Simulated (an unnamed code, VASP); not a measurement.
Sb: VASP beside the unnamed code

The input INCAR:

```
SYSTEM = Sb
PREC = Accurate
ENCUT = 520
EDIFF = 1E-7
ISMEAR = 0
SIGMA = 0.15
LREAL = .FALSE.
LASPH = .TRUE.
NELM = 60
ALGO = Normal
ISIF = 2
LWAVE = .FALSE.
LCHARG = .TRUE.
GGA = PE
IVDW = 12
LELF = .TRUE.
LVHAR = .TRUE.
NBANDS = 12
```

File KPOINTS:

```
regular mesh
0
G
  18 18 10
  0 0 0
```

POSCAR

```
Sb
1.0
    3.3690001795      0.0000000000      0.0000000000
   -1.6845000898      2.9176397408      0.0000000000
    0.0000000000      0.0000000000      5.2500500000
Sb
2
Direct
    0.3333333333      0.6666666667      0.2500000000
    0.6666666667      0.3333333333      0.7500000000
```

Input for the unnamed code:

```yaml
crystal:
  lattice:
    - [3.3690001795, 0.0, 0.0]
    - [-1.6845000898, 2.9176397408, 0.0]
    - [0.0, 0.0, 5.25005]
  atoms:
    - { symbol: Sb, position: [0.3333333333, 0.6666666667, 0.25] }
    - { symbol: Sb, position: [0.6666666667, 0.3333333333, 0.75] }
basis:
  ecutwfc: 420
kpoints:
  mp_grid: { grid: [18, 18, 10] }
hamiltonian:
  xc: pbe
  dispersion: d3bj
scf:
  occupations: { method: gaussian, width: 0.15 }
output:
  forces: true
  stress: true
  eigenvalues: true
```

Change from the starting cell: strain +0.000 along x and y, -0.015 along z, atoms carried along.

Alike in both runs: task single point; functional PBE; dispersion D3(BJ); k mesh 18 × 18 × 10; occupations gaussian, width 0.15 eV; no spin polarisation.

```csv
,VASP,unnamed code
version,VASP 6.6.1,unnamed code
potentials or method,"VASP PAW PBE potentials, release 64 (Sb)","scalar-relativistic, plane waves, PAW"
plane-wave cutoff (eV),520,420
valence electrons in the cell,10,30
```

VASP gave:

- gap on the k mesh at the Fermi level (eV): none
- pressure (GPa): 0.8
- traceless stress, the component that is largest in VASP (GPa): 0.87

What did the unnamed code give for the same quantities?

gap on the k mesh at the Fermi level (eV): none; pressure (GPa): 0.9; traceless stress, the component that is largest in VASP (GPa): 0.88.

A gap of «none» marks a metal or a gap that the smearing closes. VASP's potentials hold 10 valence electrons a cell and the unnamed code's 30, so a difference there can come from the potentials and not from the codes.

Spin-orbit coupling is off throughout.
